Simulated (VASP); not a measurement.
# Al4FeCo3 in VASP: a series of runs, part 2 of 2

VASP 6.6.1.

## (3) Single point, PBE

INCAR

```
PREC     = Accurate       # precision mode
ENCUT    = 520            # plane-wave cutoff, eV
EDIFF    = 1E-7           # SCF threshold, eV
ISMEAR   = 0              # smearing method
SIGMA    = 0.2            # smearing width, eV
LREAL    = F              # projectors in reciprocal space
LASPH    = T              # aspherical terms in the spheres
NELM     = 60             # most SCF steps
ALGO     = Fast           # electronic algorithm
ISIF     = 2              # what is computed and relaxed
LWAVE    = F              # write WAVECAR
LCHARG   = F              # write CHGCAR
GGA      = PE             # functional
NBANDS   = 34             # bands
```

KPOINTS

```
regular mesh
0
Gamma
  8 4 4
```

POSCAR

```
Al4FeCo3
1.0
    0.0000000000      0.0000000000      2.8574821000
    5.7084663000      0.0000000000      0.0000000000
    0.0000000000      5.7084663000      0.0000000000
Al Fe Co
4 1 3
Direct
    0.0000000000      0.7475010000      0.7475010000
    0.0000000000      0.7475010000      0.2524990000
    0.0000000000      0.2524990000      0.7475010000
    0.0000000000      0.2524990000      0.2524990000
    0.5000000000      0.5000000000      0.5000000000
    0.5000000000      0.5000000000      0.0000000000
    0.5000000000      0.0000000000      0.5000000000
    0.5000000000      0.0000000000      0.0000000000
```

Potentials or basis: VASP PAW PBE potentials, release 64 (Al, Fe, Co).

Launch:

```console
> cat potpaw_PBE.64/Al/POTCAR potpaw_PBE.64/Fe/POTCAR potpaw_PBE.64/Co/POTCAR > POTCAR
> mpirun -np 1 vasp_std > vasp.out
```

OUTCAR:

```text
PREC = Accurate
   ENCUT = 520
   EDIFF = 1E-7
   ISMEAR = 0
   LREAL = F
   LASPH = T
   NELM = 60
   ISIF = 2
   GGA = PE

 ion  position               nearest neighbor table
   1  0.000  0.748  0.748-   5 2.46   5 2.46   7 2.47   6 2.47   6 2.47   7 2.47   8 2.49   8 2.49
                             2 2.83   3 2.83   3 2.88   2 2.88
   2  0.000  0.748  0.252-   5 2.46   5 2.46   7 2.47   6 2.47   6 2.47   7 2.47   8 2.49   8 2.49
                             1 2.83   4 2.83   4 2.88   1 2.88
   3  0.000  0.252  0.748-   5 2.46   5 2.46   7 2.47   6 2.47   6 2.47   7 2.47   8 2.49   8 2.49
                             1 2.83   4 2.83   4 2.88   1 2.88
   4  0.000  0.252  0.252-   5 2.46   5 2.46   7 2.47   6 2.47   6 2.47   7 2.47   8 2.49   8 2.49
                             2 2.83   3 2.83   3 2.88   2 2.88
[... 1112 lines left out ...]
  external PRESSURE =      -1.4604296 kB  Pullay stress =       0.0000000 kB

 VOLUME and BASIS-vectors are now :
 -----------------------------------------------------------------------------
  energy-cutoff  :      520.00
  volume of cell :       93.12
      direct lattice vectors                 reciprocal lattice vectors
     0.000000000  0.000000000  2.857482100     0.000000000  0.000000000  0.349958448
     5.708466300  0.000000000  0.000000000     0.175178401  0.000000000  0.000000000
     0.000000000  5.708466300  0.000000000     0.000000000  0.175178401  0.000000000

 POSITION                                       TOTAL-FORCE (eV/Angst)
 -----------------------------------------------------------------------------------
      4.26708      4.26708      0.00000         0.012449      0.012449      0.000000
      4.26708      1.44138      0.00000         0.012449     -0.012449     -0.000000
      1.44138      4.26708      0.00000        -0.012449      0.012449     -0.000000
      1.44138      1.44138      0.00000        -0.012449     -0.012449     -0.000000
      2.85423      2.85423      1.42874         0.000000     -0.000000     -0.000000
      2.85423      0.00000      1.42874         0.000000     -0.000000     -0.000000
      0.00000      2.85423      1.42874         0.000000     -0.000000     -0.000000
      0.00000      0.00000      1.42874         0.000000     -0.000000     -0.000000
 -----------------------------------------------------------------------------------
    total drift:                                0.000000     -0.000000      0.000000

  FREE ENERGIE OF THE ION-ELECTRON SYSTEM (eV)
  ---------------------------------------------------
  free  energy   TOTEN  =       -48.7785233484 eV

  energy  without entropy=      -48.7278945306  energy(sigma->0) =      -48.75320894
```

stdout:

```text
POSCAR found type information on POSCAR AlFeCo
 POSCAR found :  3 types and       8 ions
 scaLAPACK will be used
 LDA part: xc-table for (Slater+PW92), standard interpolation
 POSCAR, INCAR and KPOINTS ok, starting setup
 FFT: planning ... GRIDC
 FFT: planning ... GRID_SOFT
 FFT: planning ... GRID
 WAVECAR not read
 entering main loop
```

Wall time 73 s (1 thread of AMD EPYC 9R45 (Zen 5), shared host); peak memory 0.22 GiB.

What came out:

- Free energy: -48.7785 eV
- Pressure: -0.1 GPa
- Largest force: 0.018 eV/Å
- Band gap on the k mesh: zero (an odd number of electrons rules out a gap without spin polarisation)

Forces on the atoms (eV/Å):
```
Al   0.012  0.012  0.000
Al   0.012 -0.012  0.000
Al  -0.012  0.012  0.000
Al  -0.012 -0.012  0.000
Fe   0.000  0.000  0.000
Co   0.000  0.000  0.000
Co   0.000  0.000  0.000
Co   0.000  0.000  0.000
```

Stress tensor (GPa, compression positive):
```
-0.04  0.00  0.00
 0.00 -0.04  0.00
 0.00  0.00 -0.36
```

Levels at points of the mesh, in eV from the Fermi level:
| k point | band 22 | band 23 | band 24 | band 25 | band 26 | band 27 |
| --- | --- | --- | --- | --- | --- | --- |
| (0.00, 0.00, 0.00) | -0.36 | -0.05 | -0.05 | 0.08 | 0.54 | 0.84 |
| (0.50, 0.00, 0.00) | -0.02 | -0.02 | 0.23 | 0.34 | 0.92 | 2.73 |
| (0.00, 0.50, 0.00) | -0.57 | -0.31 | -0.06 | 0.33 | 0.78 | 1.81 |
| (0.50, 0.50, 0.00) | 0.22 | 0.32 | 0.48 | 0.49 | 0.62 | 0.68 |
| (0.00, 0.50, 0.50) | -0.94 | -0.32 | -0.32 | 1.91 | 1.99 | 1.99 |
| (0.50, 0.50, 0.50) | -0.34 | -0.17 | -0.17 | 0.46 | 0.46 | 0.53 |

Caveat: the run has no spin polarisation.

## (4) Single point, PBE

INCAR

```
PREC = Accurate ; ENCUT = 520
EDIFF = 1E-6 ; ISMEAR = 0
SIGMA = 0.2 ; LREAL = F
LASPH = T ; NELM = 100
ALGO = Fast ; ISIF = 2
LWAVE = F ; LCHARG = F
GGA = PE ; NBANDS = 34
```

KPOINTS

```
Automatic mesh
0
Gamma
  8 4 4
```

POSCAR

```
Al4FeCo3
1.0
    0.0002074974     -0.0000721717      2.8536055140
    5.7080022659      0.0000075259      0.0003785942
    0.0000070962      5.7095808798     -0.0001299213
Al Fe Co
4 1 3
Direct
   -0.0000174022      0.7476116931      0.7476229010
   -0.0000664051      0.7476321574      0.2523658341
    0.0000068354      0.2523865714      0.7476067768
    0.0000183224      0.2523808661      0.2523971327
    0.5000189712      0.5000083575      0.4999976659
    0.5000165756      0.4999895238      0.0000090632
    0.5000222630     -0.0000175412      0.5000060964
    0.5000008399      0.0000083720     -0.0000054700
```

Launch:

```console
> cat potpaw_PBE.64/Al/POTCAR potpaw_PBE.64/Fe/POTCAR potpaw_PBE.64/Co/POTCAR > POTCAR
> mpirun -np 1 vasp_std > vasp.out
```

It took 2.5 min on 1 thread of AMD EPYC 9R45 (Zen 5), shared host; peak memory 0.3 GiB.

It converged, with:

* Free energy: -48.7787 eV
* Pressure: 0.1 GPa
* Largest force: 0.005 eV/Å
* Band gap on the k mesh: zero (an odd number of electrons rules out a gap without spin polarisation)

Forces in eV/Å, atoms in the order of the input:
```
Al   0.004  0.004  0.001
Al   0.003 -0.003  0.002
Al  -0.004  0.004  0.000
Al  -0.004 -0.004  0.000
Fe   0.000  0.000 -0.001
Co   0.000  0.000 -0.001
Co   0.001  0.000 -0.001
Co   0.000  0.000  0.000
```

Levels at points of the mesh, in eV from the Fermi level:
```tsv
k point	band 20	band 21	band 22	band 23	band 24	band 25	band 26	band 27	band 28	band 29
(0.00, 0.00, 0.00)	-0.58	-0.58	-0.37	-0.05	-0.05	0.08	0.53	0.84	2.89	3.88
(0.50, 0.00, 0.00)	-1.05	-0.23	-0.02	-0.02	0.24	0.34	0.92	2.73	2.73	2.73
(0.00, 0.50, 0.00)	-0.92	-0.71	-0.57	-0.31	-0.06	0.32	0.77	1.80	2.06	5.66
(0.50, 0.50, 0.00)	-0.60	-0.02	0.23	0.32	0.49	0.49	0.62	0.67	1.01	2.73
(0.00, 0.00, 0.50)	-0.92	-0.71	-0.57	-0.31	-0.05	0.33	0.78	1.80	2.05	5.65
(0.50, 0.00, 0.50)	-0.60	-0.02	0.23	0.32	0.49	0.49	0.62	0.67	1.01	2.73
(0.00, 0.50, 0.50)	-1.02	-0.95	-0.94	-0.31	-0.31	1.90	1.98	1.98	2.44	3.67
(0.50, 0.50, 0.50)	-0.85	-0.39	-0.34	-0.17	-0.17	0.47	0.47	0.53	1.32	6.17
```

Caveat: the run has no spin polarisation.

## (5) Single point, PBE

INCAR

```
SYSTEM = Al4FeCo3
PREC = Accurate
ENCUT = 520
EDIFF = 1E-6
ISMEAR = 0
SIGMA = 0.1
LREAL = .False.
LASPH = .True.
NELM = 100
ALGO = Fast
ISIF = 2
LWAVE = .False.
LCHARG = .True.
GGA = PE
LELF = .True.
LVHAR = .True.
NBANDS = 34
```

KPOINTS

```
Automatic mesh
0
Gamma
  8 8 14
  0 0 0
```

POSCAR

```
Al4FeCo3
1.0
    5.7084663000      0.0000000000      0.0000000000
    0.0000000000      5.7084663000      0.0000000000
    0.0000000000      0.0000000000      2.8574821000
Al Fe Co
4 1 3
Direct
    0.7475010000      0.7475010000      0.0000000000
    0.7475010000      0.2524990000      0.0000000000
    0.2524990000      0.7475010000      0.0000000000
    0.2524990000      0.2524990000      0.0000000000
    0.5000000000      0.5000000000      0.5000000000
    0.5000000000      0.0000000000      0.5000000000
    0.0000000000      0.5000000000      0.5000000000
    0.0000000000      0.0000000000      0.5000000000
```

Potentials or basis: VASP PAW PBE potentials, release 64 (Al, Fe, Co).

Launch:

```console
> cat potpaw_PBE.64/Al/POTCAR potpaw_PBE.64/Fe/POTCAR potpaw_PBE.64/Co/POTCAR > POTCAR
> mpirun -np 1 vasp_std > vasp.out
```

OUTCAR:

```text
SYSTEM = Al4FeCo3
   PREC = Accurate
   ENCUT = 520
   EDIFF = 1E-6
   ISMEAR = 0
   LREAL = .False.
   LASPH = .True.
   NELM = 100
   ISIF = 2
   GGA = PE

 ion  position               nearest neighbor table
   1  0.748  0.748  0.000-   5 2.46   5 2.46   7 2.47   6 2.47   6 2.47   7 2.47   8 2.49   8 2.49
                             2 2.83   3 2.83   3 2.88   2 2.88
   2  0.748  0.252  0.000-   5 2.46   5 2.46   7 2.47   6 2.47   6 2.47   7 2.47   8 2.49   8 2.49
                             1 2.83   4 2.83   4 2.88   1 2.88
   3  0.252  0.748  0.000-   5 2.46   5 2.46   7 2.47   6 2.47   6 2.47   7 2.47   8 2.49   8 2.49
                             1 2.83   4 2.83   4 2.88   1 2.88
[... 1113 lines left out ...]
  external PRESSURE =      -0.7505672 kB  Pullay stress =       0.0000000 kB

 VOLUME and BASIS-vectors are now :
 -----------------------------------------------------------------------------
  energy-cutoff  :      520.00
  volume of cell :       93.12
      direct lattice vectors                 reciprocal lattice vectors
     5.708466300  0.000000000  0.000000000     0.175178401  0.000000000  0.000000000
     0.000000000  5.708466300  0.000000000     0.000000000  0.175178401  0.000000000
     0.000000000  0.000000000  2.857482100     0.000000000  0.000000000  0.349958448

 POSITION                                       TOTAL-FORCE (eV/Angst)
 -----------------------------------------------------------------------------------
      4.26708      4.26708      0.00000         0.003192      0.003192      0.000000
      4.26708      1.44138      0.00000         0.003192     -0.003192     -0.000000
      1.44138      4.26708      0.00000        -0.003192      0.003192      0.000000
      1.44138      1.44138      0.00000        -0.003192     -0.003192      0.000000
      2.85423      2.85423      1.42874         0.000000      0.000000      0.000000
      2.85423      0.00000      1.42874         0.000000      0.000000      0.000000
      0.00000      2.85423      1.42874         0.000000      0.000000      0.000000
      0.00000      0.00000      1.42874         0.000000      0.000000      0.000000
 -----------------------------------------------------------------------------------
    total drift:                                0.000000      0.000000      0.000000

  FREE ENERGIE OF THE ION-ELECTRON SYSTEM (eV)
  ---------------------------------------------------
  free  energy   TOTEN  =       -48.7166664707 eV

  energy  without entropy=      -48.6941572456  energy(sigma->0) =      -48.70541186
```

stdout:

```text
POSCAR found type information on POSCAR AlFeCo
 POSCAR found :  3 types and       8 ions
 scaLAPACK will be used
 LDA part: xc-table for (Slater+PW92), standard interpolation
 POSCAR, INCAR and KPOINTS ok, starting setup
 FFT: planning ... GRIDC
 FFT: planning ... GRID_SOFT
 FFT: planning ... GRID
 WAVECAR not read
 entering main loop
```

It took 4.6 min on 1 thread of AMD EPYC 9R45 (Zen 5), shared host; peak memory 0.42 GiB.

Results:

```yaml
Free_energy: -48.7167 eV
Pressure: -0.1 GPa
Largest_force: 0.005 eV/Å
Band_gap_on_the_k_mesh: zero (an odd number of electrons rules out a gap without spin polarisation)
```

Forces in eV/Å, atoms in the order of the input:
```
Al   0.003  0.003  0.000
Al   0.003 -0.003  0.000
Al  -0.003  0.003  0.000
Al  -0.003 -0.003  0.000
Fe   0.000  0.000  0.000
Co   0.000  0.000  0.000
Co   0.000  0.000  0.000
Co   0.000  0.000  0.000
```

Caveat: the run has no spin polarisation. Spin polarisation is off, so any magnetic state and its effect on volume and gap are missing.

## (6) Single point, PBE

INCAR

```
ALGO = Fast
EDIFF = 1E-6
ENCUT = 520
GGA = PE
ISIF = 2
ISMEAR = 0
LASPH = T
LCHARG = F
LREAL = F
LWAVE = F
NBANDS = 34
NELM = 100
PREC = Accurate
SIGMA = 0.1
```

KPOINTS

```
k-points
0
Gamma
  8 8 14
```

POSCAR is that of step 5.

Potentials or basis: VASP PAW PBE potentials, release 64 (Al, Fe, Co).

Launch:

```console
> cat potpaw_PBE.64/Al/POTCAR potpaw_PBE.64/Fe/POTCAR potpaw_PBE.64/Co/POTCAR > POTCAR
> mpirun -np 1 vasp_std > vasp.out
```

It took 4.4 min on 1 thread of AMD EPYC 9R45 (Zen 5), shared host; peak memory 0.43 GiB.

Results (log left out):

- Free energy: -48.7167 eV
- Pressure: -0.1 GPa
- Largest force: 0.005 eV/Å
- Band gap on the k mesh: zero (an odd number of electrons rules out a gap without spin polarisation)

Forces on the atoms (eV/Å):
```
Al   0.003  0.003  0.000
Al   0.003 -0.003  0.000
Al  -0.003  0.003  0.000
Al  -0.003 -0.003  0.000
Fe   0.000  0.000  0.000
Co   0.000  0.000  0.000
Co   0.000  0.000  0.000
Co   0.000  0.000  0.000
```

Levels at points of the mesh, in eV from the Fermi level:
```
           k point  band 22  band 23  band 24  band 25  band 26  band 27
(0.00, 0.00, 0.00)    -0.31     0.01     0.01     0.13     0.59     0.89
(0.50, 0.00, 0.00)    -0.52    -0.25     0.00     0.38     0.83     1.85
(0.50, 0.50, 0.00)    -0.88    -0.26    -0.26     1.96     2.04     2.04
(0.00, 0.00, 0.50)     0.03     0.03     0.29     0.39     0.98     2.78
(0.50, 0.00, 0.50)     0.28     0.37     0.54     0.54     0.68     0.72
(0.50, 0.50, 0.50)    -0.28    -0.11    -0.11     0.52     0.52     0.58
```

Caveat: the run has no spin polarisation. Spin polarisation is off, so any magnetic state and its effect on volume and gap are missing.

## (7) Summary

| cell | k mesh | smearing | gap on the mesh (eV) | pressure (GPa) | largest force (eV/Å) |
| --- | --- | --- | --- | --- | --- |
| a = 5.708, b = 5.708, c = 2.857 Å, 8 atoms | 4 × 4 × 6 | gaussian 0.1 eV | none | -0.2 | 0.02 |
| a = 2.857, b = 5.708, c = 5.708 Å, 8 atoms | 8 × 4 × 4 | gaussian 0.2 eV | none | -0.1 | 0.02 |
| a = 2.854, b = 5.708, c = 5.710 Å, 8 atoms | 8 × 4 × 4 | gaussian 0.2 eV | none | 0.1 | 0.01 |
| a = 5.708, b = 5.708, c = 2.857 Å, 8 atoms | 8 × 8 × 14 | gaussian 0.1 eV | none | -0.1 | - |

Alike in all rows: task single point; level PBE; potentials or basis VASP PAW PBE potentials, release 64 (Al, Fe, Co); no spin polarisation; cutoff (eV) 520.

Caveats: some runs use coarse meshes; the run has no spin polarisation.

Absolute energies hang on the potentials; compare differences alone.
